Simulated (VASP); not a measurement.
Input of a VASP 6.6.1 run:

The input INCAR:

```
PREC = Accurate
ENCUT = 600
EDIFF = 1E-6
ISMEAR = 0
SIGMA = 0.02
LREAL = False
LASPH = True
NELM = 60
ALGO = Normal
ISIF = 3
LWAVE = False
LCHARG = False
GGA = PE
IBRION = 2
NSW = 100
EDIFFG = -0.01
```

KPOINTS

```
Automatic mesh
0
Gamma
  8 8 6
```

File POSCAR:

```
H
1.0
    1.9238981972     -3.2052687026      0.0000000000
    1.9238981972      3.2052687026      0.0000000000
    0.0000000000      0.0000000000      5.2069780844
H
4
Direct
    0.6721389657      0.3278610343      0.1779612665
    0.3278610343      0.6721389657      0.6779612665
    0.3278610343      0.6721389657      0.8220387335
    0.6721389657      0.3278610343      0.3220387335
```

Potentials or basis: VASP PAW PBE potentials, release 64 (H).

Run with:

```sh
$ cat potpaw_PBE.64/H/POTCAR > POTCAR
$ mpirun -np 1 vasp_std > vasp.out
```

Task: What does it give for the band gap on the k mesh?

Result: 9.15 eV (least direct gap 9.15 eV).

Forces in eV/Å, atoms in the order of the input:
```
H    0.000  0.000  0.002
H    0.000  0.000  0.002
H    0.000  0.000 -0.002
H    0.000  0.000 -0.002
```

Caveat: the relaxation stopped at its first step, so nothing moved. A k mesh can miss the band edges.

Time and hardware: the PBE cell relaxation behind this (4 atoms in its input) took 15 s (wall time) on one MPI rank of Intel Xeon 6975P-C (Granite Rapids). The host was shared with other jobs, which can slow a run.
